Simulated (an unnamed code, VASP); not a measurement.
**Two plane-wave programs on B4Ru**

```xyz
5
Lattice="3.5526 -1.4391 0.0000 3.5526 1.4391 0.0000 -0.0158 0.0000 3.9860" Properties=species:S:1:pos:R:3 pbc="T T T"
B     6.0268    0.0000    1.9268
B     2.0940    0.0000    0.7735
B     4.9954    0.0000    3.2125
B     1.0626    0.0000    2.0593
Ru    0.0000    0.0000    0.0000
```

Change from the starting cell: the structure that the rattled cell fell into.

Alike in both runs: task relaxation of cell and atoms; functional PBE; k mesh 14 × 14 × 10; occupations gaussian, width 0.1 eV; no spin polarisation.

|  | VASP | unnamed code |
| --- | --- | --- |
| version | VASP 6.6.1 | unnamed code |
| potentials or method | VASP PAW PBE potentials, release 64 (B, Ru_pv) | scalar-relativistic, plane waves, PAW |
| plane-wave cutoff (eV) | 500 | 420 |
| valence electrons in the cell | 26 | 28 |

|  | VASP | unnamed code | unnamed code less VASP |
| --- | --- | --- | --- |
| gap on the k mesh at the Fermi level, each at its own relaxed structure (eV) | none | none | - |
| relaxed volume (Å³/atom) | 8.15 | 8.15 | +0.002 |
| relaxed length of the cell vector where the two differ most in proportion (Å) | 3.832 | 3.833 | +0.0009 |

A gap of «none» marks a metal or a gap that the smearing closes. VASP's potentials hold 26 valence electrons a cell and the unnamed code's 28, so a difference there can come from the potentials and not from the codes.

Cost of the runs:

|  | VASP | unnamed code |
| --- | --- | --- |
| wall time | not given | 5.2 min |
| run on | 1 core | 1 thread |
| processor | virtual AMD Turin | Intel Xeon at 2.5 GHz (Skylake/Cascade Lake) |
| launch command | `mpirun -np 1 vasp_std > vasp.out` | `dft run input.yaml --threads 1 --pin off --max-ram 2560MiB --backend cpu --events-out ev --progress --plain --runs-dir out` |

Each time is that of a single run on a host shared with other jobs, which can slow it. The unnamed code's time covers its whole relaxation, of 6 steps. The unnamed code was a development build.
